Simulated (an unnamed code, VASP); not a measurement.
# PbS2: VASP beside the unnamed code

The input INCAR:

```
PREC = Accurate
ENCUT = 500
EDIFF = 1E-6
ISMEAR = 0
SIGMA = 0.05
LREAL = False
LASPH = True
NELM = 120
ALGO = Normal
ISIF = 2
LWAVE = False
LCHARG = False
GGA = PE
NBANDS = 20
GGA_COMPAT = False
```

The input KPOINTS:

```
regular mesh
0
Gamma
  10 10 10
```

Contents of POSCAR:

```
PbS2
1.0
    0.0000000000      3.2453635110      3.2453635110
    3.2453635110      0.0000000000      3.2453635110
    3.2453635110      3.2453635110      0.0000000000
Pb S
1 2
Direct
    0.0000000000      0.0000000000      0.0000000000
    0.2500000000      0.2500000000      0.2500000000
    0.7500000000      0.7500000000      0.7500000000
```

Input for the unnamed code:

```yaml
crystal:
  lattice:
    - [0.0, 3.245363511, 3.245363511]
    - [3.245363511, 0.0, 3.245363511]
    - [3.245363511, 3.245363511, 0.0]
  atoms:
    - { symbol: Pb, position: [0.0, 0.0, 0.0] }
    - { symbol: S, position: [0.25, 0.25, 0.25] }
    - { symbol: S, position: [0.75, 0.75, 0.75] }
basis:
  ecutwfc: 420
  ecutrho_ratio: 4
kpoints:
  mp_grid: { grid: [10, 10, 10] }
hamiltonian:
  xc: pbe
scf:
  occupations: { method: gaussian, width: 0.05 }
output:
  forces: true
  stress: true
  eigenvalues: true
```

Alike in both runs: task single point; functional PBE; k mesh 10 × 10 × 10; occupations gaussian, width 0.05 eV; no spin polarisation.

|  | VASP | unnamed code |
| --- | --- | --- |
| version | VASP 6.6.1 | unnamed code |
| potentials or method | VASP PAW PBE potentials, release 64 (Pb_d, S) | scalar-relativistic, plane waves, PAW |
| plane-wave cutoff (eV) | 500 | 420 |
| valence electrons in the cell | 26 | 26 |

```tsv
	VASP	unnamed code	unnamed code less VASP
gap on the k mesh at the Fermi level (eV)	none	none	-
pressure (GPa)	8.1	8.1	+0.06
```

A gap of «none» marks a metal or a gap that the smearing closes. With one functional, cell and mesh, what is left measures potentials, basis and numerics.

Neither program's run includes spin-orbit coupling.

Cost of the runs:

- unnamed code: 1.2 s of wall time on 2 threads of an Intel Xeon Platinum 8488C (Sapphire Rapids), started by `dft run input.yaml --threads 2 --pin off --max-ram 2662MiB --backend cpu --events-out ev --progress --plain --runs-dir out`.

Each time is that of a single run on a host shared with other jobs, which can slow it. A time includes anything else that the run computed. The unnamed code was a development build.
